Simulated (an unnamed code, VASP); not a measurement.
## Two plane-wave programs on Ga2O3

```xyz
10
Lattice="6.1273 -1.5196 0.0024 6.1273 1.5196 0.0024 -1.3884 0.0000 5.6400" Properties=species:S:1:pos:R:3 pbc="T T T"
Ga    0.0057    0.0000    4.4829
Ga   10.8606    0.0000    1.1619
Ga    7.6361    0.0000    1.7766
Ga    3.2302    0.0000    3.8682
O     1.8608    0.0000    0.6163
O     9.0055    0.0000    5.0285
O     1.3419    0.0000    3.1792
O     9.5244    0.0000    2.4657
O     5.7262    0.0000    1.4477
O     5.1401    0.0000    4.1972
```

Alike in both runs: task single point; functional r2SCAN; k mesh 8 × 8 × 4; no spin polarisation.

|  | VASP | unnamed code |
| --- | --- | --- |
| version | VASP 6.6.1 | unnamed code |
| potentials or method | VASP PAW PBE potentials, release 64 (Ga_d, O) | plane waves, PAW |
| plane-wave cutoff (eV) | 520 | 500 |
| occupations | gaussian, width 0.01 eV | fixed |
| valence electrons in the cell | 88 | 88 |

The unnamed code gave:

```
gap on the k mesh at the Fermi level (eV)                     : 3.03
pressure (GPa)                                                : 0.0
traceless stress, the component that is largest in VASP (GPa) : 0.00
rms of the force components (eV/Å)                            : 0.001
```

**Question.** What did VASP give for the same quantities?

**Answer.** gap on the k mesh at the Fermi level (eV): 3.01; pressure (GPa): 1.9; traceless stress, the component that is largest in VASP (GPa): 0.20; rms of the force components (eV/Å): 0.036.

VASP's potentials were made for PBE, not for r2SCAN. Atom by atom the forces differ by 0.035 eV/Å (rms over components).

How long it took:

- unnamed code: 34 s of wall time on 2 threads of an Arm Neoverse V1, started by `dft run input.yaml --threads 2 --pin off --max-ram 3686MiB --backend cpu --events-out ev --progress --plain --runs-dir out`.

Each time is that of a single run on a shared host, so it is rough. A time includes anything else that the run computed. The unnamed code was a development build.
